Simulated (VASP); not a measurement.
Rh: relaxation of cell and atoms with PBE

The system is Rh.

```
CELL_PARAMETERS angstrom
-1.53511 1.53511 1.53511
1.53511 -1.53511 1.53511
1.53511 1.53511 -1.53511
ATOMIC_POSITIONS crystal
Rh 0.00000 0.00000 0.00000
```

This isn't the form of Rh at room conditions, which is fcc.

- Program: VASP 6.6.1
- Task: relaxation of cell and atoms
- Functional: PBE
- Potentials or basis: VASP PAW PBE potentials, release 64 (Rh_pv)
- Cutoff: 500 eV
- k mesh: 20 × 20 × 20
- Occupations: gaussian, width 0.1 eV
- Spin: no spin polarisation
- Dipole correction: no
- Further INCAR settings: ALGO = Normal; EDIFF = 1e-07; IBRION = 2; EDIFFG = -0.002; NSW = 100; ISIF = 3

- Pressure after relaxing: 0.0 GPa
- Band gap on the k mesh: zero (an odd number of electrons rules out a gap without spin polarisation)

Final structure:
```cif
data_structure
_symmetry_space_group_name_H-M 'P 1'
_symmetry_Int_Tables_number 1
_cell_length_a 2.6589
_cell_length_b 2.6589
_cell_length_c 2.6589
_cell_angle_alpha 109.471
_cell_angle_beta 109.471
_cell_angle_gamma 109.471
_cell_volume 14.47
loop_
_atom_site_label
_atom_site_type_symbol
_atom_site_fract_x
_atom_site_fract_y
_atom_site_fract_z
_atom_site_occupancy
Rh1 Rh 0.00000 0.00000 0.00000 1
```

Levels at points of the mesh, in eV from the Fermi level:
| k point | band 4 | band 5 | band 6 | band 7 | band 8 | band 9 | band 10 | band 11 |
| --- | --- | --- | --- | --- | --- | --- | --- | --- |
| (0.00, 0.00, 0.00) | -7.41 | -2.74 | -2.74 | -2.74 | -0.41 | -0.41 | 18.44 | 18.44 |
| (0.50, 0.00, 0.00) | -5.53 | -4.18 | -0.47 | -0.09 | 1.36 | 1.53 | 9.01 | 14.57 |
| (0.50, 0.50, 0.50) | -5.51 | -5.51 | 1.05 | 1.05 | 1.05 | 9.34 | 9.34 | 9.34 |

It took 24 s on 1 thread of Intel Xeon 8481C, on a shared host, peak memory 0.15 GiB.
